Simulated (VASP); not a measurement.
# B2O3 in VASP: further runs, part 2 of 2

VASP 6.6.1. Earlier steps stand in the parts before.

**3. Single point, PBE**

INCAR reads:

```
ALGO = Normal
EDIFF = 1E-6
ENCUT = 520
GGA = PE
ISIF = 2
ISMEAR = -1
ISYM = 0
LASPH = True
LCHARG = True
LELF = True
LREAL = Auto
LVHAR = True
LWAVE = False
NBANDS = 49
NELM = 100
PREC = Accurate
SIGMA = 0.1172
```

KPOINTS reads:

```
k-points
0
Gamma
  1 1 1
```

POSCAR reads:

```
B2O3
1.0
    5.8498440000      0.0085590000      0.0958080000
    0.0085590000      5.7194010000      0.0236370000
    0.0958080000      0.0236370000      5.5609530000
B O
6 9
Direct
    0.4153056622      0.3661251400      0.5153744862
    0.1599871893      0.6857138198      0.3257335082
    0.8566142864      0.7593289488      0.4936535590
    0.5467522310      0.0528828099      0.7727863859
    0.8751722708      0.4621366978      0.2151418956
    0.5664312062      0.1475077923      0.1734018823
    0.4017551553      0.2018448173      0.3553296775
    0.7712853556      0.2617857047      0.1109340187
    0.4991889392      0.2916511946      0.7350047639
    0.7394020312      0.5708227330      0.4034923211
    0.0417351305      0.8622722330      0.4367778170
    0.0582158414      0.5724474011      0.1316365230
    0.2659375353      0.5711665839      0.4919452461
    0.4835878910      0.9889898484      1.0053493814
    0.7140039754      0.9615884250      0.6299462775
```

Potentials or basis: VASP PAW PBE potentials, release 64 (B, O).

On the command line:

```console
> cat potpaw_PBE.64/B/POTCAR potpaw_PBE.64/O/POTCAR > POTCAR
> mpirun -np 1 vasp_gam > vasp.out
```

OUTCAR:

```text
EDIFF = 1E-6
   ENCUT = 520
   GGA = PE
   ISIF = 2
   ISMEAR = -1
   ISYM = 0
   LASPH = True
   LREAL = Auto
   NELM = 100
   PREC = Accurate

 ion  position               nearest neighbor table
   1  0.415  0.366  0.515-   7 1.30   9 1.39  13 1.47
   2  0.160  0.686  0.326-  13 1.30  11 1.36  12 1.41   3 2.02
   3  0.857  0.759  0.494-  11 1.26  10 1.39  15 1.60   2 2.02
[... 231 lines left out ...]
  energy-cutoff  :      520.00
  volume of cell :      186.00
      direct lattice vectors                 reciprocal lattice vectors
     5.849844000  0.008559000  0.095808000     0.170993318 -0.000243718 -0.002944957
     0.008559000  5.719401000  0.023637000    -0.000243718  0.174846903 -0.000738993
     0.095808000  0.023637000  5.560953000    -0.002944957 -0.000738993  0.179879171

 POSITION                                       TOTAL-FORCE (eV/Angst)
 -----------------------------------------------------------------------------------
      2.48198      2.10975      2.91442        -0.948853      1.769104      3.067400
      0.97298      3.93094      1.84292         0.128303     -1.201850     -0.826593
      5.06486      4.36191      2.84520        -7.908359      3.462775      3.152646
      3.27291      0.32540      4.35106         2.039447      1.198360      0.150312
      5.14419      2.65572      1.29117        -3.942808     -2.290000     -0.609863
      3.33141      0.85260      1.02204        -1.522077      0.321685     -0.465488
      2.38598      1.16627      2.01923         1.463238     -1.862377     -4.146544
      4.52477      1.50648      0.69698         0.649096      1.108244      1.440265
      2.99309      1.68972      4.14205        -1.438828      1.243683     -1.086257
      4.36893      3.28063      2.32814         1.658813      0.031539      0.153387
      0.29337      4.94236      2.45328         2.729427      2.422339     -1.621444
      0.35806      3.27767      0.75113         2.000810      0.461012     -0.779775
      1.60771      3.28064      2.77466         4.341776     -2.671676      1.783744
      2.83789      5.66070      0.09946         0.344545     -0.544104      1.151853
      4.24540      5.52071      3.59424         0.405469     -3.448735     -1.363647
 -----------------------------------------------------------------------------------
    total drift:                                0.010480      0.005267     -0.001086

  FREE ENERGIE OF THE ION-ELECTRON SYSTEM (eV)
  ---------------------------------------------------
  free  energy   TOTEN  =      -115.6867715601 eV

  energy  without entropy=     -115.6867715487  energy(sigma->0) =     -115.68677155
```

stdout:

```text
POSCAR found type information on POSCAR B O
 POSCAR found :  2 types and      15 ions
 scaLAPACK will be used
 LDA part: xc-table for (Slater+PW92), standard interpolation
 POSCAR, INCAR and KPOINTS ok, starting setup
 FFT: planning ... GRIDC
 FFT: planning ... GRID_SOFT
 FFT: planning ... GRID
 WAVECAR not read
 entering main loop
```

Wall time 38 s (1 thread of Intel Xeon 8259CL, shared host); peak memory 0.26 GiB.

Results:

| Property | Result |
| --- | --- |
| Free energy | -115.6868 eV |
| Pressure | 4.0 GPa |
| Largest force | 9.191 eV/Å |
| Band gap on the k mesh | 4.84 eV |

Forces in eV/Å, atoms in the order of the input:
```
B   -0.949  1.769  3.067
B    0.128 -1.202 -0.827
B   -7.908  3.463  3.153
B    2.039  1.198  0.150
B   -3.943 -2.290 -0.610
B   -1.522  0.322 -0.465
O    1.463 -1.862 -4.147
O    0.649  1.108  1.440
O   -1.439  1.244 -1.086
O    1.659  0.032  0.153
O    2.729  2.422 -1.621
O    2.001  0.461 -0.780
O    4.342 -2.672  1.784
O    0.345 -0.544  1.152
O    0.405 -3.449 -1.364
```

Levels at points of the mesh, in eV from the valence-band top:
| k point | band 34 | band 35 | band 36 | band 37 | band 38 | band 39 |
| --- | --- | --- | --- | --- | --- | --- |
| (0.00, 0.00, 0.00) | -0.62 | -0.35 | 0.00 | 4.84 | 5.63 | 6.16 |

Caveat: the k points lie up to 1.13 Å⁻¹ apart.

**4. Single point, PBE**

INCAR reads:

```
ALGO = Normal ; EDIFF = 1E-6
ENCUT = 520 ; GGA = PE
ISIF = 2 ; ISMEAR = -1
ISYM = 0 ; LASPH = T
LCHARG = F ; LREAL = Auto
LWAVE = F ; NBANDS = 49
NELM = 60 ; PREC = Accurate
SIGMA = 0.1172
```

KPOINTS is that of step 3.

POSCAR reads:

```
B2O3
1.0
    5.8498440000      0.0085590000      0.0958080000
    0.0085590000      5.7194010000      0.0236370000
    0.0958080000      0.0236370000      5.5609530000
B O
6 9
Direct
    0.4414774445      0.4326801755      0.4663860075
    0.1307247534      0.6860627210      0.3423156172
    0.7934477692      0.8397658549      0.4570888858
    0.5645645790      0.1212041876      0.7442374164
    0.8425126459      0.5012599821      0.1490498600
    0.5410310217      0.1845945757      0.1161278719
    0.4247676123      0.2698779457      0.2872708616
    0.7822270514      0.3107067177      0.0349285844
    0.4944995794      0.3459385804      0.6986129957
    0.6880690888      0.6485640079      0.2907806215
    0.0105359569      0.8728021024      0.4028263047
    0.0668425424      0.5632861999      0.1416101797
    0.3052852073      0.6340819404      0.5121707448
    0.5342526270      1.0100980594      0.9500985958
    0.6601250590      1.0143147487      0.5309980826
```

On the command line:

```console
> cat potpaw_PBE.64/B/POTCAR potpaw_PBE.64/O/POTCAR > POTCAR
> mpirun -np 1 vasp_gam > vasp.out
```

Wall time 39 s (1 thread of Intel Xeon 8259CL, shared host); peak memory 0.26 GiB.

It converged, with:

* Free energy: -116.0980 eV
* Pressure: 5.3 GPa
* Largest force: 5.868 eV/Å
* Band gap on the k mesh: 4.99 eV

Forces in eV/Å, atoms in the order of the input:
```
B   -0.663  1.110  2.566
B    3.403 -1.812  0.458
B   -2.738 -0.850 -3.456
B    0.820  0.603 -5.097
B   -0.564  1.333  0.901
B    5.162  0.789 -2.677
O   -2.672  0.833  1.301
O   -2.674 -1.624  1.002
O    0.301 -0.134 -0.780
O    1.177 -0.357  2.023
O    0.672  2.316  1.520
O    1.678  0.148  0.701
O   -1.880 -0.929 -3.271
O   -1.593 -0.946  2.149
O   -0.428 -0.479  2.661
```

Stress tensor (GPa, compression positive):
```
 9.37 -4.08 -0.65
-4.08  3.25 -0.24
-0.65 -0.24  3.15
```

Levels at points of the mesh, in eV from the valence-band top:
```csv
k point,band 32,band 33,band 34,band 35,band 36,band 37,band 38,band 39,band 40,band 41
"(0.00, 0.00, 0.00)",-0.87,-0.70,-0.46,-0.38,0.00,4.99,6.39,6.84,7.06,7.63
```

Caveat: the k points lie up to 1.13 Å⁻¹ apart.

**5. Single point, PBE**

INCAR reads:

```
SYSTEM = B2O3
PREC = Accurate
ENCUT = 520
EDIFF = 1E-7
ISMEAR = -1
SIGMA = 0.1172
LREAL = Auto
LASPH = .TRUE.
NELM = 100
ALGO = Normal
ISIF = 2
LWAVE = .FALSE.
LCHARG = .TRUE.
GGA = PE
LELF = .TRUE.
LVHAR = .TRUE.
ISYM = 0
NBANDS = 49
```

KPOINTS reads:

```
regular mesh
0
G
  1 1 1
  0 0 0
```

POSCAR reads:

```
B2O3
1.0
    5.8498440000      0.0085590000      0.0958080000
    0.0085590000      5.7194010000      0.0236370000
    0.0958080000      0.0236370000      5.5609530000
B O
6 9
Direct
    0.3783578094      0.4525543842      0.5014865738
    0.1522780294      0.7731603009      0.3415769485
    0.7886902800      0.8286140265      0.4999665007
    0.4882786067      0.1089516290      0.7696309812
    0.8522388812      0.5233388590      0.1870327868
    0.5220309821      0.2417164107      0.1173945913
    0.3746150969      0.3090097932      0.3042158084
    0.7367342668      0.3360649754      0.0748798624
    0.4114581154      0.3459244213      0.7230549162
    0.7364739617      0.6165569090      0.3911375167
   -0.0111527462      0.9264015839      0.4170711689
    0.0666607729      0.5957813307      0.1699501653
    0.3014119488      0.6927042206      0.5041673386
    0.4709515868      1.0458955800      1.0105300722
    0.6410213272      0.9705928529      0.6197387616
```

Potentials or basis: VASP PAW PBE potentials, release 64 (B, O).

On the command line:

```console
> cat potpaw_PBE.64/B/POTCAR potpaw_PBE.64/O/POTCAR > POTCAR
> mpirun -np 1 vasp_gam > vasp.out
```

OUTCAR:

```text
SYSTEM = B2O3
   PREC = Accurate
   ENCUT = 520
   EDIFF = 1E-7
   ISMEAR = -1
   LREAL = Auto
   LASPH = .TRUE.
   NELM = 100
   ISIF = 2
   GGA = PE
   ISYM = 0

 ion  position               nearest neighbor table
   1  0.378  0.453  0.501-   7 1.38   9 1.39  13 1.44
   2  0.152  0.773  0.342-  11 1.35  13 1.35  12 1.50
   3  0.789  0.829  0.500-  15 1.35  11 1.36  10 1.40
   4  0.488  0.109  0.770-  14 1.39  15 1.44   9 1.45   6 2.10
[... 230 lines left out ...]
  energy-cutoff  :      520.00
  volume of cell :      186.00
      direct lattice vectors                 reciprocal lattice vectors
     5.849844000  0.008559000  0.095808000     0.170993318 -0.000243718 -0.002944957
     0.008559000  5.719401000  0.023637000    -0.000243718  0.174846903 -0.000738993
     0.095808000  0.023637000  5.560953000    -0.002944957 -0.000738993  0.179879171

 POSITION                                       TOTAL-FORCE (eV/Angst)
 -----------------------------------------------------------------------------------
      2.26525      2.60343      2.83569         0.241930      0.442889     -0.404308
      0.93015      4.43139      1.93236        -1.936234     -3.398928     -0.186478
      4.66871      4.75774      2.87544        -1.035528      0.499360     -1.645364
      2.93102      0.64551      4.32924         2.210932     -0.104546     -1.854301
      5.00786      3.00490      1.13410        -1.721727     -1.206446      1.631884
      3.06712      1.38972      0.70855         0.589914      2.682089      4.292130
      2.22323      1.77775      1.73493         0.738558      0.203124     -0.120614
      4.31983      1.93017      0.49493         1.405075      1.745614     -0.069988
      2.47920      1.99909      4.06847         0.413961     -1.992723     -0.404827
      4.35101      3.54189      2.26023        -1.549090      0.015241      1.061702
      5.83249      5.31678      2.43595         1.183554      1.653668      0.318279
      0.41134      3.41210      0.96555         2.162929      1.750250     -1.174612
      1.81745      3.97635      2.84890         0.489062     -1.515901     -0.441390
      2.75639      0.26678      0.10476        -1.268848     -2.106836     -2.572568
      3.81756      5.57135      3.53070        -1.924487      1.333145      1.570455
 -----------------------------------------------------------------------------------
    total drift:                               -0.002195     -0.011415      0.001353

  FREE ENERGIE OF THE ION-ELECTRON SYSTEM (eV)
  ---------------------------------------------------
  free  energy   TOTEN  =      -116.9732423513 eV

  energy  without entropy=     -116.9732423478  energy(sigma->0) =     -116.97324235
```

Run time: 42 s. Hardware: 1 thread of Intel Xeon 8259CL, shared host; peak memory 0.26 GiB.

Results:

| Quantity | Value |
| --- | --- |
| Free energy | -116.9732 eV |
| Pressure | 0.2 GPa |
| Largest force | 5.095 eV/Å |
| Band gap on the k mesh | 5.13 eV |

Forces in eV/Å, atoms in the order of the input:
```
B    0.242  0.443 -0.404
B   -1.936 -3.399 -0.186
B   -1.036  0.499 -1.645
B    2.211 -0.105 -1.854
B   -1.722 -1.206  1.632
B    0.590  2.682  4.292
O    0.739  0.203 -0.121
O    1.405  1.746 -0.070
O    0.414 -1.993 -0.405
O   -1.549  0.015  1.062
O    1.184  1.654  0.318
O    2.163  1.750 -1.175
O    0.489 -1.516 -0.441
O   -1.269 -2.107 -2.573
O   -1.924  1.333  1.570
```

Caveat: the k points lie up to 1.13 Å⁻¹ apart.
